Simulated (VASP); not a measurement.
A run of VASP 6.6.1 is set up as follows.

The input POSCAR:

```
CaAu5
1.0
    0.0000000000      3.8713716400      3.8713716400
    3.8713716400      0.0000000000      3.8713716400
    3.8713716400      3.8713716400      0.0000000000
Ca Au
1 5
Direct
    0.0000000000      0.0000000000      0.0000000000
    0.2500000000      0.2500000000      0.2500000000
    0.6246800175      0.6246800175      0.6246800175
    0.1259599475      0.6246800175      0.6246800175
    0.6246800175      0.6246800175      0.1259599475
    0.6246800175      0.1259599475      0.6246800175
```

The input INCAR.step1:

```
  PREC = Accurate
  ENCUT = 520
  ISMEAR = -1
  SIGMA = 0.1
  LREAL = False
  LASPH = True
  NELM = 80
  NBANDS = 42
  GGA = PE
  ALGO = Normal
  EDIFF = 1E-4
  LWAVE = True
  LCHARG = False
```

File INCAR.step2:

```
  PREC = Accurate
  ENCUT = 520
  EDIFF = 1E-6
  ISMEAR = -1
  SIGMA = 0.1
  LREAL = False
  LASPH = True
  NELM = 80
  ALGO = Normal
  ISIF = 2
  LWAVE = False
  LCHARG = False
  METAGGA = R2SCAN
  LMIXTAU = True
  NBANDS = 42
  ISTART = 1
```

Contents of KPOINTS:

```
Automatic mesh
0
Gamma
  8 8 8
```

Potentials or basis: VASP PAW PBE potentials, release 64 (Ca_sv, Au).

Run with:

```console
$ cat potpaw_PBE.64/Ca_sv/POTCAR potpaw_PBE.64/Au/POTCAR > POTCAR
$ cp INCAR.step1 INCAR
$ mpirun -np 1 vasp_std > vasp.out
$ cp INCAR.step2 INCAR
$ mpirun -np 1 vasp_std > vasp.out
```

Problem. Predict the largest force.

Solution. 0.012 eV/Å.

Problem. Predict the pressure.

Solution. 2.7 GPa.

Forces on the atoms (eV/Å):
```
Ca   0.000  0.000  0.000
Au   0.000  0.000  0.000
Au   0.007  0.007  0.007
Au   0.007 -0.007 -0.007
Au  -0.007 -0.007  0.007
Au  -0.007  0.007 -0.007
```

Caveat: the PAW data sets were made with another functional, which shifts forces and pressure a little.

Cost: the r2SCAN single point behind this (6 atoms in its input) took 7.2 min of wall time on one MPI rank of Intel Xeon 6975P-C (Granite Rapids). The host was shared with other jobs, which can slow a run.
